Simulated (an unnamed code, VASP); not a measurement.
TePb in VASP and in the unnamed code

```xyz
2
Lattice="0.0000 3.2679 3.2679 3.2679 0.0000 3.2679 3.2679 3.2679 0.0000" Properties=species:S:1:pos:R:3 pbc="T T T"
Te    3.2679    3.2679    3.2679
Pb    0.0000    0.0000    0.0000
```

Alike in both runs: task single point; functional PBE-based screened hybrid with 5 % exact exchange with a share of 0.05 of exact exchange and HFSCREEN = 0.2078; k mesh 4 × 4 × 4; no spin polarisation.

|  | VASP | unnamed code |
| --- | --- | --- |
| version | VASP 6.6.1 | unnamed code |
| potentials or method | VASP PAW PBE potentials, release 64 (Te, Pb_d) | plane waves |
| plane-wave cutoff (eV) | 520 | 420 |
| occupations | gaussian, width 0.01 eV | fixed |
| valence electrons in the cell | 20 | 30 |

```csv
,VASP,unnamed code,unnamed code less VASP
gap on the k mesh at the Fermi level (eV),0.87,0.87,+0.003
pressure (GPa),0.3,0.4,+0.11
```

VASP's potentials were made for PBE, not for PBE-based screened hybrid with 5 % exact exchange. VASP's potentials hold 20 valence electrons a cell and the unnamed code's 30, so a difference there can come from the potentials and not from the codes. The unnamed code's warnings: stress exchange threshold loose, stress scf threshold loose.

Neither program's run includes spin-orbit coupling.

Time and hardware:

- unnamed code: 12 s of wall time on 4 threads of an Arm Neoverse N1, started by `dft run input.yaml --threads 4 --pin off --max-ram 3686MiB --backend cpu --events-out ev --progress --plain --runs-dir out`.

Each run was timed once on a shared host, so it is rough. A time includes anything else that the run computed. The unnamed code was a development build. These times show the scale of the cost.
